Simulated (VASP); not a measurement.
# AlGa2As3 (P3m1) in VASP: single point with PBE

Aim: the single point of AlGa2As3 with PBE.

Everything below comes from runs of VASP 6.6.1. Logs are shortened: lines on timing, memory, paths and dates and some standing lists are left out, and cuts for length are marked.

**1. The cell of the first run**

It takes space group P3m1 (No. 156, trigonal). The conventional cell has a = 4.012 Å, b = 4.012 Å, c = 9.811 Å, α = 90.00°, β = 90.00°, γ = 120.00°. Within 3.2 Å of Al (site symmetry 3m) lie 4 As at 2.45 to 2.46 Å. Within 3.2 Å of Ga (site symmetry 3m) lie 4 As at 2.46 Å. Within 3.2 Å of Ga (site symmetry 3m) lie 4 As at 2.45 to 2.46 Å. Within 3.2 Å of As (site symmetry 3m) lie 3 Al at 2.45 Å and 1 Ga at 2.46 Å. Within 3.2 Å of As (site symmetry 3m) lie 4 Ga at 2.45 to 2.46 Å. As (site symmetry 3m) has 1 Al at 2.46 Å and 3 Ga at 2.46 Å within 3.2 Å.

**2. Single point, PBE**

INCAR

```
SYSTEM = AlGa2As3
ALGO = Normal
EDIFF = 1E-6
ENCUT = 520
GGA = PE
ISIF = 2
ISMEAR = -1
LASPH = .True.
LCHARG = .False.
LREAL = .False.
LWAVE = .False.
NBANDS = 31
NELM = 80
PREC = Accurate
SIGMA = 0.02
```

KPOINTS

```
k-points
0
Gamma
  12 12 4
  0 0 0
```

POSCAR

```
AlGa2As3
1.0
    4.0120516032      0.0000000000      0.0000000000
   -2.0060258016      3.4745386096      0.0000000000
    0.0000000000      0.0000000000      9.8113434794
Al Ga As
1 2 3
Direct
    0.0000000000      0.0000000000     -0.0006297212
    0.6666666667      0.3333333333      0.6665133694
    0.3333333333      0.6666666667      0.3337345274
    0.6666666667      0.3333333333      0.9170552830
    0.3333333333      0.6666666667      0.5834318756
    0.0000000000      0.0000000000      0.2498946656
```

Potentials or basis: VASP PAW PBE potentials, release 64 (Al, Ga_d, As).

Launch:

```bash
$ cat potpaw_PBE.64/Al/POTCAR potpaw_PBE.64/Ga_d/POTCAR potpaw_PBE.64/As/POTCAR > POTCAR
$ mpirun -np 1 vasp_std > vasp.out
```

OUTCAR:

```text
SYSTEM = AlGa2As3
   EDIFF = 1E-6
   ENCUT = 520
   GGA = PE
   ISIF = 2
   ISMEAR = -1
   LASPH = .True.
   LREAL = .False.
   NELM = 80
   PREC = Accurate

 ion  position               nearest neighbor table
   1  0.000  0.000  0.999-   4 2.45   4 2.45   4 2.45   6 2.46
   2  0.667  0.333  0.667-   5 2.46   5 2.46   5 2.46   4 2.46
   3  0.333  0.667  0.334-   5 2.45   6 2.46   6 2.46   6 2.46
   4  0.667  0.333  0.917-   1 2.45   1 2.45   1 2.45   2 2.46
   5  0.333  0.667  0.583-   3 2.45   2 2.46   2 2.46   2 2.46
   6  0.000  0.000  0.250-   1 2.46   3 2.46   3 2.46   3 2.46

  LATTYP: Found a hexagonal cell.
 ALAT       =     4.0120516032
 C/A-ratio  =     2.4454679176

  Lattice vectors:

 A1 = (   4.0120516032,   0.0000000000,   0.0000000000)
 A2 = (  -2.0060258016,   3.4745386096,   0.0000000000)
 A3 = (   0.0000000000,   0.0000000000,   9.8113434794)

Analysis of symmetry for initial positions (statically):
=====================================================================
 Subroutine PRICEL returns:
 Original cell was already a primitive cell.

 Routine SETGRP: Setting up the symmetry group for a
 hexagonal supercell.

 Subroutine GETGRP returns: Found  6 space group operations
 (whereof  6 operations were pure point group operations)
 out of a pool of 24 trial point group operations.

The static configuration has the point symmetry C_3v.

Analysis of symmetry for dynamics (positions and initial velocities):
=====================================================================
 Subroutine PRICEL returns:
 Original cell was already a primitive cell.

 Routine SETGRP: Setting up the symmetry group for a
 hexagonal supercell.

 Subroutine GETGRP returns: Found  6 space group operations
 (whereof  6 operations were pure point group operations)
 out of a pool of 24 trial point group operations.

The dynamic configuration has the point symmetry C_3v.

 Subroutine INISYM returns: Found  6 space group operations
 (whereof  6 operations are pure point group operations),
 and found     1 'primitive' translations

----------------------------------------------------------------------------------------

                                     Primitive cell

  volume of cell :     136.7704

  direct lattice vectors                    reciprocal lattice vectors
     4.012051603  0.000000000  0.000000000     0.249249037  0.143903999  0.000000000
    -2.006025802  3.474538610  0.000000000     0.000000000  0.287807998  0.000000000
     0.000000000  0.000000000  9.811343479     0.000000000  0.000000000  0.101922841

  length of vectors
     4.012051603  4.012051603  9.811343479     0.287807998  0.287807998  0.101922841

  position of ions in fractional coordinates (direct lattice)
     0.000000000  0.000000000  0.999370279
     0.666666667  0.333333333  0.666513369
     0.333333333  0.666666667  0.333734527
     0.666666667  0.333333333  0.917055283
     0.333333333  0.666666667  0.583431876
     0.000000000  0.000000000  0.249894666

  ion indices of the primitive-cell ions
   primitive index   ion index
                 1           1
                 2           2
                 3           3
                 4           4
                 5           5
                 6           6

----------------------------------------------------------------------------------------

 KPOINTS: k-points

Automatic generation of k-mesh.
 Grid dimensions read from file:
 generate k-points for:   12   12    4

 Generating k-lattice:

  Cartesian coordinates                     Fractional coordinates (reciprocal lattice)
     0.020770753  0.011992000  0.000000000     0.083333333  0.000000000  0.000000000
     0.000000000  0.023984000  0.000000000     0.000000000  0.083333333  0.000000000
     0.000000000  0.000000000  0.025480710     0.000000000  0.000000000  0.250000000

  Length of vectors
     0.023984000  0.023984000  0.025480710

  Shift w.r.t. Gamma in fractional coordinates (k-lattice)
     0.000000000  0.000000000  0.000000000

 Subroutine IBZKPT returns following result:
 ===========================================

 Found     69 irreducible k-points:

 Following reciprocal coordinates:
            Coordinates               Weight
  0.000000  0.000000  0.000000      1.000000
  0.083333  0.000000  0.000000      6.000000
  0.166667 -0.000000  0.000000      6.000000
  0.250000  0.000000  0.000000      6.000000
  0.333333  0.000000  0.000000      6.000000
  0.416667  0.000000  0.000000      6.000000
[... 16 lines left out ...]
  0.166667 -0.000000  0.250000      6.000000
  0.000000  0.166667  0.250000      6.000000
 [... further k-points ...]
   k-points           NKPTS =     69   k-points in BZ     NKDIM =     69   number of bands    NBANDS=     31
   number of dos      NEDOS =    301   number of ions     NIONS =      6
   total plane-waves  NPLWV =  72000
   dimension x,y,z NGX =    30 NGY =   30 NGZ =   80
   dimension x,y,z NGXF=    60 NGYF=   60 NGZF=  160
   ions per type =               1   2   3
   NGX,Y,Z   is equivalent  to a cutoff of  12.43, 12.43, 13.56 a.u.
   NGXF,Y,Z  is equivalent  to a cutoff of  24.86, 24.86, 27.11 a.u.
 SYSTEM =  AlGa2As3
   PREC   = accura    normal or accurate (medium, high low for compatibility)
   ISTART =      0    job   : 0-new  1-cont  2-samecut
   ICHARG =      2    charge: 1-file 2-atom 10-const
   ISPIN  =      1    spin polarized calculation?
   LNONCOLLINEAR =      F non collinear calculations
   LSORBIT =      F    spin-orbit coupling
   LASPH  =      T    aspherical Exc in radial PAW
   ENCUT  =  520.0 eV  38.22 Ry    6.18 a.u.   7.46  7.46 18.24*2*pi/ulx,y,z
   NELM   =     80;   NELMIN=  2; NELMDL= -5     # of ELM steps
   EDIFF  = 0.1E-05   stopping-criterion for ELM
   LREAL  =      F    real-space projection
[... 7 lines left out ...]
   TEBEG  =    0.0;   TEEND  =   0.0 temperature during run
   PSTRESS=    0.0 pullay stress
   NELECT =      44.0000    total number of electrons
   NUPDOWN=      -1.0000    fix difference up-down
   EMIN   =  10.00;   EMAX   =-10.00  energy-range for DOS
   EFERMI =   0.00;   METHOD = LEGACY
   ISMEAR =    -1;   SIGMA  =   0.02  broadening in eV -4-tet -1-fermi 0-gaus
   EFERMI_NEDOS =   21; number of points for ismear=-14 and -15
   IALGO  =     38    algorithm
   IMIX   =      4    mixing-type and parameters
     AMIX     =   0.40;   BMIX     =  1.00
     AMIX_MAG =   1.60;   BMIX_MAG =  1.00
  volume/ion in A,a.u.               =      22.80       153.83
  Fermi-wavevector in a.u.,A,eV,Ry     =   1.121747  2.119795 17.120441  1.258317
  Thomas-Fermi vector in A             =   2.258403
   LORBIT       =      0    0 simple, 1 ext, 2 COOP (PROOUT), +10 PAW based schemes
   GGA     = PE    functional components
   LHFCALC =     F    Hartree Fock is set to
   AEXX    =    0.0000 exact exchange contribution
   IVDW    =     0    specifies the selected vdW correction
   LEPSILON=     F    determine dielectric tensor
   LRPA    =     F    only Hartree local field effects (RPA)
 non-spin polarized calculation
  energy-cutoff  :      520.00
  volume of cell :      136.77
 maximum number of plane-waves:      3715
 NGX is ok and might be reduce to    30
   NGX = 15   NGY = 15   NGZ = 37

 number of electron      43.9999981 magnetization

 Free energy of the ion-electron system (eV)
  ---------------------------------------------------
  ext. energy  EPLUGINS =         0.00000000
  ---------------------------------------------------
  free energy    TOTEN  =       -25.88608289 eV

  energy without entropy =      -25.88608289  energy(sigma->0) =      -25.88608289

 E-fermi :   4.2356     XC(G=0):  -9.3726

 val. band max:        3.8582686759   @ k =   0.0000   0.0000   0.0000
 cond. band min:       4.6390899731   @ k =   0.0000   0.0000   0.0000
 fundamental gap:      0.7808212971
 Fermi energy:         4.2355691296

 k-point     1 :       0.0000    0.0000    0.0000
  band No.  band energies     occupation
      1     -10.8673      2.00000
      2     -10.8244      2.00000
      3     -10.8050      2.00000
      4     -10.8050      2.00000
      5     -10.7864      2.00000
      6     -10.7864      2.00000
[... 23 lines left out ...]
     30       8.4763      0.00000
     31       8.6792      0.00000

 k-point     2 :       0.0833    0.0000    0.0000
  band No.  band energies     occupation
      1     -10.8689      2.00000
      2     -10.8254      2.00000
      3     -10.8068      2.00000
      4     -10.8033      2.00000
      5     -10.7863      2.00000
      6     -10.7845      2.00000
[... 23 lines left out ...]
     30       8.5752      0.00000
     31       8.6331      0.00000

 k-point     3 :       0.1667   -0.0000    0.0000
  band No.  band energies     occupation
      1     -10.8743      2.00000
      2     -10.8288      2.00000
      3     -10.8114      2.00000
      4     -10.7987      2.00000
      5     -10.7841      2.00000
      6     -10.7794      2.00000
[... 23 lines left out ...]
     30       8.7277      0.00000
     31       9.0242      0.00000

 k-point     4 :       0.2500    0.0000    0.0000
  band No.  band energies     occupation
      1     -10.8834      2.00000
      2     -10.8377      2.00000
      3     -10.8133      2.00000
      4     -10.7929      2.00000
      5     -10.7793      2.00000
      6     -10.7728      2.00000
[... 23 lines left out ...]
     30       9.5763      0.00000
     31       9.6297      0.00000

 k-point     5 :       0.3333    0.0000    0.0000
  band No.  band energies     occupation
      1     -10.8936      2.00000
      2     -10.8491      2.00000
      3     -10.8114      2.00000
      4     -10.7878      2.00000
      5     -10.7741      2.00000
      6     -10.7669      2.00000
[... 23 lines left out ...]
     30       9.8060      0.00000
     31       9.8848      0.00000
[... 542 lines left out ...]
     30       8.4471      0.00000
     31       8.5972      0.00000

 k-point    22 :       0.0000    0.0833    0.2500
  band No.  band energies     occupation
      1     -10.8686      2.00000
      2     -10.8259      2.00000
      3     -10.8067      2.00000
      4     -10.8033      2.00000
      5     -10.7863      2.00000
      6     -10.7845      2.00000
[... 23 lines left out ...]
     30       8.4463      0.00000
     31       8.6282      0.00000

 k-point    23 :       0.1667   -0.0000    0.2500
  band No.  band energies     occupation
      1     -10.8741      2.00000
      2     -10.8297      2.00000
      3     -10.8108      2.00000
      4     -10.7987      2.00000
      5     -10.7841      2.00000
      6     -10.7794      2.00000
[... 23 lines left out ...]
     30       9.0199      0.00000
     31       9.0319      0.00000

 k-point    24 :       0.0000    0.1667    0.2500
  band No.  band energies     occupation
      1     -10.8741      2.00000
      2     -10.8294      2.00000
      3     -10.8112      2.00000
      4     -10.7987      2.00000
      5     -10.7840      2.00000
      6     -10.7794      2.00000
[... 23 lines left out ...]
     30       8.8961      0.00000
     31       9.2270      0.00000

 [... further k-points ...]

------------------------ aborting loop because EDIFF is reached ----------------------------------------

  FORCE on cell =-STRESS in cart. coord.  units (eV):
  Direction    XX          YY          ZZ          XY          YZ          ZX
  --------------------------------------------------------------------------------------
  -------------------------------------------------------------------------------------
  Total        2.2313358      2.2313358      2.3740842      0.0000000      0.0000000      0.0000000
  in kB       26.1386637     26.1386637     27.8108696      0.0000000      0.0000000      0.0000000
  external PRESSURE =      26.6960657 kB  Pullay stress =       0.0000000 kB

 VOLUME and BASIS-vectors are now :
 -----------------------------------------------------------------------------
  energy-cutoff  :      520.00
  volume of cell :      136.77
      direct lattice vectors                 reciprocal lattice vectors
     4.012051603  0.000000000  0.000000000     0.249249037  0.143903999  0.000000000
    -2.006025802  3.474538610  0.000000000     0.000000000  0.287807998  0.000000000
     0.000000000  0.000000000  9.811343479     0.000000000  0.000000000  0.101922841

 POSITION                                       TOTAL-FORCE (eV/Angst)
 -----------------------------------------------------------------------------------
      0.00000      0.00000      9.80517         0.000000      0.000000      0.015554
      2.00603      1.15818      6.53939         0.000000      0.000000     -0.001105
     -0.00000      2.31636      3.27438        -0.000000     -0.000000     -0.020613
      2.00603      1.15818      8.99754        -0.000000      0.000000      0.050462
     -0.00000      2.31636      5.72425        -0.000000      0.000000      0.006627
      0.00000      0.00000      2.45180        -0.000000      0.000000     -0.050925
 -----------------------------------------------------------------------------------
    total drift:                               -0.000003      0.000001     -0.000106

  FREE ENERGIE OF THE ION-ELECTRON SYSTEM (eV)
  ---------------------------------------------------
  free  energy   TOTEN  =       -25.8860828899 eV

  energy  without entropy=      -25.8860828899  energy(sigma->0) =      -25.88608289
```

Run time: 7.2 min. Hardware: 1 thread of Intel Xeon 8259CL, shared host; peak memory 0.43 GiB.

Results:

```yaml
Free_energy: -25.8861 eV
Pressure: 2.7 GPa
Largest_force: 0.051 eV/Å
Band_gap_on_the_k_mesh: 0.78 eV
```

Forces on the atoms (eV/Å):
```
Al   0.000  0.000  0.016
Ga   0.000  0.000 -0.001
Ga   0.000  0.000 -0.021
As   0.000  0.000  0.050
As   0.000  0.000  0.007
As   0.000  0.000 -0.051
```

Levels at points of the mesh, in eV from the valence-band top:
```tsv
k point	band 18	band 19	band 20	band 21	band 22	band 23	band 24	band 25	band 26	band 27
(0.00, 0.00, 0.00)	-0.78	-0.78	-0.01	0.00	0.00	0.78	1.32	1.99	3.89	3.89
(0.50, 0.00, 0.00)	-2.51	-2.49	-2.37	-1.55	-1.48	1.43	1.80	2.43	2.66	4.46
(0.00, 0.00, 0.50)	-1.07	-0.46	-0.46	-0.24	-0.24	1.20	1.71	2.36	4.33	4.33
(0.50, 0.00, 0.50)	-3.06	-2.25	-2.19	-1.04	-1.03	1.28	1.86	2.02	3.45	3.48
```

A k mesh can miss the band edges.
